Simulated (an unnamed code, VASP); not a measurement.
## One calculation of Lu, two programs

File INCAR:

```
SYSTEM = Lu
PREC = Accurate
ENCUT = 520
EDIFF = 1E-6
ISMEAR = -1
SIGMA = 0.1
LREAL = .FALSE.
LASPH = .TRUE.
NELM = 60
ALGO = Normal
ISIF = 2
LWAVE = .FALSE.
LCHARG = .TRUE.
GGA = CA
LELF = .TRUE.
LVHAR = .TRUE.
NBANDS = 18
```

KPOINTS

```
regular mesh
0
G
  12 12 12
  0 0 0
```

The input POSCAR:

```
Lu
1.0
    3.0097852436      0.0000000000      0.0000000000
    0.0000000000      3.0097852436      0.0000000000
    0.0000000000      0.0000000000      3.0097852436
Lu
1
Direct
    0.0000000000      0.0000000000      0.0000000000
```

Input for the unnamed code:

```yaml
crystal:
  lattice:
    - [3.0097852436, 0.0, 0.0]
    - [0.0, 3.0097852436, 0.0]
    - [0.0, 0.0, 3.0097852436]
  atoms:
    - { symbol: Lu, position: [0.0, 0.0, 0.0] }
hamiltonian:
  xc: lda
  pseudopotentials:
    kind: paw
    paw:
      Lu: "pseudopotentials/Lu.paw"
basis:
  ecutwfc: 420
  fft_grid_basis: typed
kpoints:
  mp_grid: { grid: [12, 12, 12], shift: [0, 0, 0] }
magnetization:
  spin_polarized: false
scf:
  occupations: { method: fermi_dirac, width: 0.1 }
  lower_state_search: "off"
output:
  stress: true
```

Alike in both runs: task single point; functional LDA; k mesh 12 × 12 × 12; occupations fermi-dirac, width 0.1 eV; no spin polarisation.

|  | VASP | unnamed code |
| --- | --- | --- |
| version | VASP 6.6.1 | unnamed code |
| potentials or method | VASP PAW PBE potentials, release 64 (Lu) | plane waves (420 eV) with PAW, scalar-relativistic |
| plane-wave cutoff (eV) | 520 | 420 |
| valence electrons in the cell | 25 | 25 |

VASP gave:

* pressure (GPa): 1.7

Estimate the unnamed code's values.

pressure (GPa): 1.6.

VASP's potentials were made for PBE, not for LDA, and the unnamed code warns of the same on its side. LDA's correlation is that of Perdew and Zunger in VASP and of Perdew and Wang (1992) in the unnamed code.

Spin-orbit coupling is off throughout.
